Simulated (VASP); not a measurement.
# BaTiO3 (Amm2) in VASP: relaxation of cell and atoms with PBEsol

Aim: the relaxation of cell and atoms of BaTiO3 with PBEsol.

Everything below comes from runs of VASP 6.6.1. Logs are shortened: lines on timing, memory, paths and dates and some standing lists are left out, and cuts for length are marked.

### 1 The cell of the first run

The structure is orthorhombic, space group Amm2 (No. 38). Conventional cell: a = 3.973 Å, b = 5.781 Å, c = 5.831 Å, α = 90.00°, β = 90.00°, γ = 90.00°. Within 3.7 Å of Ba (site symmetry mm2) lie 12 O at 2.77 to 3.06 Å and 8 Ti at 3.45 to 3.61 Å. Ti (site symmetry mm2) has 6 O at 1.85 to 2.27 Å within 2.5 Å. Within 2.5 Å of O (site symmetry m) lie 2 Ti at 1.85 to 2.27 Å. Within 2.9 Å of O (site symmetry mm2) lie 2 Ti at 2.00 Å and 3 Ba at 2.77 to 2.89 Å and 8 O at 2.82 to 2.89 Å.

### 2 Relaxation of cell and atoms, PBEsol

INCAR

```
ALGO = Normal
EDIFF = 1E-6
EDIFFG = -0.005
ENCUT = 600
GGA = PS
IBRION = 2
ISIF = 3
ISMEAR = -1
LASPH = T
LCHARG = F
LREAL = F
LWAVE = F
NELM = 80
NSW = 80
PREC = Accurate
SIGMA = 0.02
```

KPOINTS

```
k-points
0
Gamma
  6 6 6
```

POSCAR

```
BaTiO3
1.0
    3.9725052411      0.0000000000      0.0000000000
    0.0000000000      2.8904445217      2.9153854257
    0.0000000000     -2.8904445217      2.9153854257
Ba Ti O
1 1 3
Direct
    0.0000000000      0.0082750975      0.0082750975
    0.5000000000      0.5244580692      0.5244580692
    0.5000000000      0.9731675936      0.4899429173
    0.5000000000      0.4899429173      0.9731675936
    0.0000000000      0.4840563224      0.4840563224
```

Potentials or basis: VASP PAW PBE potentials, release 64 (Ba_sv, Ti_sv, O).

Run with:

```sh
$ cat potpaw_PBE.64/Ba_sv/POTCAR potpaw_PBE.64/Ti_sv/POTCAR potpaw_PBE.64/O/POTCAR > POTCAR
$ mpirun -np 1 vasp_std > vasp.out
```

OUTCAR:

```text
EDIFF = 1E-6
   EDIFFG = -0.005
   ENCUT = 600
   GGA = PS
   IBRION = 2
   ISIF = 3
   ISMEAR = -1
   LASPH = T
   LREAL = F
   NELM = 80
   NSW = 80
   PREC = Accurate

 ion  position               nearest neighbor table
   1  0.000  0.008  0.008-   5 2.77   4 2.81   3 2.81   3 2.81   4 2.81   5 2.89   5 2.89   4 2.92
                             3 2.92   3 2.92   4 2.92   5 3.06   2 3.45   2 3.45   2 3.51   2 3.51
   2  0.500  0.524  0.524-   3 1.85   4 1.85   5 2.00   5 2.00   3 2.27   4 2.27   1 3.45   1 3.45
                             1 3.51   1 3.51   1 3.51   1 3.51   1 3.61   1 3.61
   3  0.500  0.973  0.490-   2 1.85   2 2.27   1 2.81   1 2.81   1 2.92   1 2.92
   4  0.500  0.490  0.973-   2 1.85   2 2.27   1 2.81   1 2.81   1 2.92   1 2.92
   5  0.000  0.484  0.484-   2 2.00   2 2.00   1 2.77   1 2.89   1 2.89   1 3.06

  LATTYP: Found a base centered orthorhombic cell.
 ALAT       =     5.7808890434
 B/A-ratio  =     1.0086287434
 C/A-ratio  =     0.6871789462

  Lattice vectors:

 A1 = (   0.0000000000,   2.8904445217,  -2.9153854257)
 A2 = (   0.0000000000,   2.8904445217,   2.9153854257)
 A3 = (   3.9725052411,   0.0000000000,   0.0000000000)

Analysis of symmetry for initial positions (statically):
=====================================================================
 Subroutine PRICEL returns:
 Original cell was already a primitive cell.

 Routine SETGRP: Setting up the symmetry group for a
 base centered orthorhombic supercell.

 Subroutine GETGRP returns: Found  4 space group operations
 (whereof  4 operations were pure point group operations)
 out of a pool of  8 trial point group operations.

The static configuration has the point symmetry C_2v.

Analysis of symmetry for dynamics (positions and initial velocities):
=====================================================================
 Subroutine PRICEL returns:
 Original cell was already a primitive cell.

 Routine SETGRP: Setting up the symmetry group for a
 base centered orthorhombic supercell.

 Subroutine GETGRP returns: Found  4 space group operations
 (whereof  4 operations were pure point group operations)
 out of a pool of  8 trial point group operations.

The dynamic configuration has the point symmetry C_2v.

 Subroutine INISYM returns: Found  4 space group operations
 (whereof  4 operations are pure point group operations),
 and found     1 'primitive' translations

----------------------------------------------------------------------------------------

                                     Primitive cell

  volume of cell :      66.9507

  direct lattice vectors                    reciprocal lattice vectors
     3.972505241  0.000000000  0.000000000     0.251730316  0.000000000  0.000000000
     0.000000000  2.890444522  2.915385426     0.000000000  0.172983773  0.171503910
     0.000000000 -2.890444522  2.915385426     0.000000000 -0.172983773  0.171503910

  length of vectors
     3.972505241  4.105379606  4.105379606     0.251730316  0.243591825  0.243591825

  position of ions in fractional coordinates (direct lattice)
     0.000000000  0.008275097  0.008275097
     0.500000000  0.524458069  0.524458069
     0.500000000  0.973167594  0.489942917
     0.500000000  0.489942917  0.973167594
     0.000000000  0.484056322  0.484056322

  ion indices of the primitive-cell ions
   primitive index   ion index
                 1           1
                 2           2
                 3           3
                 4           4
                 5           5

----------------------------------------------------------------------------------------

 KPOINTS: k-points

Automatic generation of k-mesh.
 Grid dimensions read from file:
 generate k-points for:    6    6    6

 Generating k-lattice:

  Cartesian coordinates                     Fractional coordinates (reciprocal lattice)
     0.041955053  0.000000000  0.000000000     0.166666667  0.000000000  0.000000000
     0.000000000  0.028830629  0.028583985     0.000000000  0.166666667  0.000000000
     0.000000000 -0.028830629  0.028583985     0.000000000  0.000000000  0.166666667

  Length of vectors
     0.041955053  0.040598637  0.040598637

  Shift w.r.t. Gamma in fractional coordinates (k-lattice)
     0.000000000  0.000000000  0.000000000

 Subroutine IBZKPT returns following result:
 ===========================================

 Found     52 irreducible k-points:

 Following reciprocal coordinates:
            Coordinates               Weight
  0.000000  0.000000  0.000000      1.000000
  0.166667  0.000000  0.000000      2.000000
  0.333333  0.000000  0.000000      2.000000
  0.500000  0.000000  0.000000      1.000000
  0.000000  0.166667 -0.000000      4.000000
  0.166667  0.166667 -0.000000      8.000000
[... 16 lines left out ...]
  0.333333  0.333333  0.166667      8.000000
  0.500000  0.333333  0.166667      4.000000
 [... further k-points ...]
   k-points           NKPTS =     52   k-points in BZ     NKDIM =     52   number of bands    NBANDS=     24
   number of dos      NEDOS =    301   number of ions     NIONS =      5
   total plane-waves  NPLWV =  41472
   dimension x,y,z NGX =    32 NGY =   36 NGZ =   36
   dimension x,y,z NGXF=    64 NGYF=   72 NGZF=   72
   ions per type =               1   1   3
   NGX,Y,Z   is equivalent  to a cutoff of  13.39, 14.58, 14.58 a.u.
   NGXF,Y,Z  is equivalent  to a cutoff of  26.78, 29.16, 29.16 a.u.
 SYSTEM =  unknown system
   PREC   = accura    normal or accurate (medium, high low for compatibility)
   ISTART =      0    job   : 0-new  1-cont  2-samecut
   ICHARG =      2    charge: 1-file 2-atom 10-const
   ISPIN  =      1    spin polarized calculation?
   LNONCOLLINEAR =      F non collinear calculations
   LSORBIT =      F    spin-orbit coupling
   LASPH  =      T    aspherical Exc in radial PAW
   ENCUT  =  600.0 eV  44.10 Ry    6.64 a.u.   7.93  8.20  8.20*2*pi/ulx,y,z
   NELM   =     80;   NELMIN=  2; NELMDL= -5     # of ELM steps
   EDIFF  = 0.1E-05   stopping-criterion for ELM
   LREAL  =      F    real-space projection
   EDIFFG = -.5E-02   stopping-criterion for IOM
   NSW    =     80    number of steps for IOM
   IBRION =      2    ionic relax: 0-MD 1-quasi-New 2-CG
   NFREE  =      1    steps in history (QN), initial steepest desc. (CG)
   ISIF   =      3    stress and relaxation
   ISYM   =      2    0-nonsym 1-usesym 2-fastsym
   POTIM  = 0.5000    time-step for ionic-motion
   TEBEG  =    0.0;   TEEND  =   0.0 temperature during run
   PSTRESS=    0.0 pullay stress
   NELECT =      40.0000    total number of electrons
   NUPDOWN=      -1.0000    fix difference up-down
   EMIN   =  10.00;   EMAX   =-10.00  energy-range for DOS
   EFERMI =   0.00;   METHOD = LEGACY
   ISMEAR =    -1;   SIGMA  =   0.02  broadening in eV -4-tet -1-fermi 0-gaus
   EFERMI_NEDOS =   21; number of points for ismear=-14 and -15
   IALGO  =     38    algorithm
   IMIX   =      4    mixing-type and parameters
     AMIX     =   0.40;   BMIX     =  1.00
     AMIX_MAG =   1.60;   BMIX_MAG =  1.00
  volume/ion in A,a.u.               =      13.39        90.36
  Fermi-wavevector in a.u.,A,eV,Ry     =   1.378827  2.605605 25.866907  1.901164
  Thomas-Fermi vector in A             =   2.503853
   LORBIT       =      0    0 simple, 1 ext, 2 COOP (PROOUT), +10 PAW based schemes
   GGA     = PS    functional components
   LHFCALC =     F    Hartree Fock is set to
   AEXX    =    0.0000 exact exchange contribution
   IVDW    =     0    specifies the selected vdW correction
   LEPSILON=     F    determine dielectric tensor
   LRPA    =     F    only Hartree local field effects (RPA)
 conjugate gradient relaxation of ions
 non-spin polarized calculation
  energy-cutoff  :      600.00
  volume of cell :       66.95
 maximum number of plane-waves:      2262
 NGX is ok and might be reduce to    32

--------------------------------------- Ionic step        1  -------------------------------------------

 number of electron      39.9999992 magnetization

 Free energy of the ion-electron system (eV)
  ---------------------------------------------------
  ext. energy  EPLUGINS =         0.00000000
  ---------------------------------------------------
  free energy    TOTEN  =       -41.97898580 eV

  energy without entropy =      -41.97898580  energy(sigma->0) =      -41.97898580

------------------------ aborting loop because EDIFF is reached ----------------------------------------

  FORCE on cell =-STRESS in cart. coord.  units (eV):
  Direction    XX          YY          ZZ          XY          YZ          ZX
  --------------------------------------------------------------------------------------
  -------------------------------------------------------------------------------------
  Total       -1.8719316     -1.8194210     -1.7910020      0.0000000      0.0000000      0.0000000
  in kB      -44.7966426    -43.5400276    -42.8599394      0.0000000      0.0000000      0.0000000
  external PRESSURE =     -43.7322032 kB  Pullay stress =       0.0000000 kB
[... 98 lines left out ...]
  FREE ENERGIE OF THE ION-ELECTRON SYSTEM (eV)
  ---------------------------------------------------
  free  energy   TOTEN  =       -42.0038878315 eV

  energy  without entropy=      -42.0038878315  energy(sigma->0) =      -42.00388783

[... ionic steps 4 to 15 ...]

--------------------------------------- Ionic step       16  -------------------------------------------

 number of electron      39.9999994 magnetization

------------------------ aborting loop because EDIFF is reached ----------------------------------------
[... 73 lines left out ...]
--------------------------------------- Ionic step       18  -------------------------------------------

 number of electron      39.9999994 magnetization

 Free energy of the ion-electron system (eV)
  ---------------------------------------------------
  ext. energy  EPLUGINS =         0.00000000
  ---------------------------------------------------
  free energy    TOTEN  =       -42.01891592 eV

  energy without entropy =      -42.01891592  energy(sigma->0) =      -42.01891592

 E-fermi :   4.1222     XC(G=0): -11.5010

 val. band max:        3.6831502070   @ k =   0.5000   0.5000   0.5000
 cond. band min:       5.7792401813   @ k =   0.0000   0.0000   0.0000
 fundamental gap:      2.0960899743
 Fermi energy:         4.1221674457

 k-point     1 :       0.0000    0.0000    0.0000
  band No.  band energies     occupation
      1     -52.4431      2.00000
      2     -28.8232      2.00000
      3     -28.8186      2.00000
      4     -28.7720      2.00000
      5     -21.1083      2.00000
      6     -13.1235      2.00000
[... 637 lines left out ...]
     23       7.7163      0.00000
     24       9.3097      0.00000

 [... further k-points ...]

------------------------ aborting loop because EDIFF is reached ----------------------------------------

  FORCE on cell =-STRESS in cart. coord.  units (eV):
  Direction    XX          YY          ZZ          XY          YZ          ZX
  --------------------------------------------------------------------------------------
  -------------------------------------------------------------------------------------
  Total        0.0021116      0.0131658      0.0153627      0.0000000      0.0000000      0.0000000
  in kB        0.0527481      0.3288789      0.3837574      0.0000000      0.0000000      0.0000000
  external PRESSURE =       0.2551281 kB  Pullay stress =       0.0000000 kB
[... 20 lines left out ...]
  FREE ENERGIE OF THE ION-ELECTRON SYSTEM (eV)
  ---------------------------------------------------
  free  energy   TOTEN  =       -42.0189159179 eV

  energy  without entropy=      -42.0189159179  energy(sigma->0) =      -42.01891592

 reached required accuracy - stopping structural energy minimisation
```

It took 16 min on 1 thread of Intel Xeon Platinum 8259CL at 2.50GHz (Skylake/Cascade Lake), shared host; peak memory 0.28 GiB.

What came out:

| Quantity | Value |
| --- | --- |
| Free energy | -42.0189 eV |
| Relaxed volume | 12.83 Å³/atom |
| Relaxed cell | a = 3.960 Å, b = 4.025 Å, c = 4.025 Å, α = 89.77°, β = 90.00°, γ = 90.00° |
| Space group after relaxing (to 0.1 Å) | Amm2 (No. 38) |
| Energy gained by relaxing | 8.0 meV/atom |
| Ionic steps | 18 |
| Pressure after relaxing | 0.0 GPa |
| Band gap on the k mesh | 2.10 eV (least direct gap 2.47 eV) |

Step by step:
| step | energy change (eV) | largest force (eV/Å) | pressure (GPa) | volume (Å³) |
| --- | --- | --- | --- | --- |
| 1 | 0.0000 | 0.0430 | -4.37 | 66.95 |
| 2 | -0.0001 | 0.6815 | 4.70 | 63.47 |
| 3 | -0.0249 | 0.3307 | -0.06 | 65.18 |
| 4 | -0.0324 | 0.1061 | 0.01 | 64.74 |
| 5 | -0.0333 | 0.1023 | 0.12 | 64.50 |
| 6 | -0.0371 | 0.0837 | -0.08 | 64.42 |
| 7 | -0.0386 | 0.1026 | -0.27 | 64.32 |
| 8 | -0.0393 | 0.0539 | 0.42 | 64.04 |
| 9 | -0.0393 | 0.0592 | 0.37 | 64.08 |
| 10 | -0.0398 | 0.0197 | 0.13 | 64.12 |
| 11 | -0.0399 | 0.0195 | 0.01 | 64.15 |
| 12 | -0.0399 | 0.0197 | 0.01 | 64.14 |
| 13 | -0.0399 | 0.0194 | 0.01 | 64.14 |
| 14 | -0.0399 | 0.0118 | 0.00 | 64.15 |
| 15 | -0.0399 | 0.0089 | -0.03 | 64.16 |
| 16 | -0.0399 | 0.0056 | 0.01 | 64.14 |
| 17 | -0.0399 | 0.0064 | 0.01 | 64.14 |
| 18 | -0.0399 | 0.0016 | 0.03 | 64.14 |

Final structure:
```
Ba Ti O
1.0
     3.96002    0.00000    0.00000
     0.00000    2.84005    2.85148
     0.00000   -2.84005    2.85148
Ba Ti O
1 1 3
Direct
  0.00000 0.00333 0.00333
  0.50000 0.51731 0.51731
  0.50000 0.98047 0.49070
  0.50000 0.49070 0.98047
  0.00000 0.48809 0.48809
```

Caveat: the PAW data sets were made with another functional, which shifts forces and pressure a little; spin-orbit coupling is left out, which moves the levels of the heavy elements. A k mesh can miss the band edges.
